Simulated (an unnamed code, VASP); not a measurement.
**TaSi53: VASP beside the unnamed code**

```xyz
54
Lattice="0.0000 8.1407 8.1407 8.1407 0.0000 8.1407 8.1407 8.1407 0.0000" Properties=species:S:1:pos:R:3 pbc="T T T"
Ta    4.0715    4.0703    4.0661
Si    6.7978    6.7969    4.0949
Si    9.4859    9.4860    4.0955
Si    6.7948    4.0949    6.7947
Si    9.4981    6.7826    6.7830
Si   12.1855    9.4841    6.7967
Si    9.4833    4.0946    9.4837
Si   12.1855    6.7952    9.4857
Si   14.9247    9.4965    9.4971
Si    4.0949    6.7948    6.7947
Si    6.7837    9.4969    6.7840
Si    9.4853   12.1852    6.7961
Si    6.7835    6.7837    9.4970
Si    9.4974    9.4967    9.4979
Si   12.2112   12.2106    9.5000
Si    9.4840    6.7952   12.1858
Si   12.2110    9.5000   12.2105
Si   14.9210   12.2103   12.2105
Si    4.0949    9.4848    9.4844
Si    6.7974   12.1853    9.4850
Si    9.4974   14.9247    9.4970
Si    6.7948    9.4851   12.1856
Si    9.5008   12.2104   12.2106
Si   12.2109   14.9212   12.2103
Si    9.4965    9.4963   14.9245
Si   12.2111   12.2106   14.9209
Si   14.9246   14.9241   14.9254
Si    2.6313    2.6320    2.6301
Si    5.5111    5.5101    2.6305
Si    8.1422    8.1415    2.7231
Si    5.5060    2.6322    5.5079
Si    8.1484    5.4252    5.4254
Si   10.8556    8.1327    5.4257
Si    8.1390    2.7227    8.1390
Si   10.8553    5.4245    8.1329
Si   13.5576    8.1396    8.1412
Si    2.6331    5.5062    5.5065
Si    5.4257    8.1476    5.4255
Si    8.1327   10.8554    5.4263
Si    5.4257    5.4260    8.1475
Si    8.1412    8.1397    8.1400
Si   10.8551   10.8548    8.1483
Si    8.1323    5.4254   10.8549
Si   10.8547    8.1471   10.8563
Si   13.5676   10.8537   10.8537
Si    2.7233    8.1397    8.1395
Si    5.4258   10.8553    8.1330
Si    8.1414   13.5575    8.1404
Si    5.4255    8.1329   10.8547
Si    8.1483   10.8542   10.8558
Si   10.8545   13.5672   10.8537
Si    8.1394    8.1402   13.5575
Si   10.8541   10.8535   13.5675
Si   13.5678   13.5676   13.5673
```

Alike in both runs: task single point; functional PBE; k mesh 1 × 1 × 1; occupations gaussian, width 0.05 eV; collinear spin.

|  | VASP | unnamed code |
| --- | --- | --- |
| version | VASP 6.6.1 | unnamed code |
| potentials or method | VASP PAW PBE potentials, release 64 (Ta_pv, Si) | scalar-relativistic, plane waves, PAW |
| plane-wave cutoff (eV) | 520 | 420 |
| valence electrons in the cell | 223 | 225 |

|  | VASP | unnamed code | unnamed code less VASP |
| --- | --- | --- | --- |
| gap on the k mesh at the Fermi level (eV) | none | none | - |
| rms of the force components (eV/Å) | 0.010 | 0.009 | -0.0008 |
| net moment per atom (μB) | 0.02 | 0.02 | 0.000 |
| size of the moment on the site where the two differ most (μB) | 0.44 | 0.33 | -0.106 |

Site moments also hang on the region over which each program counts them. Atom by atom the forces differ by 0.002 eV/Å (rms over components). A gap of «none» marks a metal or a gap that the smearing closes. The functional is the same, so the differences come from potentials, cutoffs and numerics. VASP's potentials hold 223 valence electrons a cell and the unnamed code's 225, so a difference there can come from the potentials and not from the codes. The unnamed code's warnings: stability check not made.

Neither program's run includes spin-orbit coupling.

Time and hardware:

- unnamed code: 178 s of wall time on 4 threads of an Intel Xeon 6975P-C (Granite Rapids), started by `dft run input.yaml --threads 4 --pin off --max-ram 10240MiB --backend cpu --events-out ev --progress --plain --runs-dir out`.

Each run was timed once on a shared host, so it is rough. A run may also have computed things that aren't shown. The unnamed code was a development build. These times show the scale of the cost.
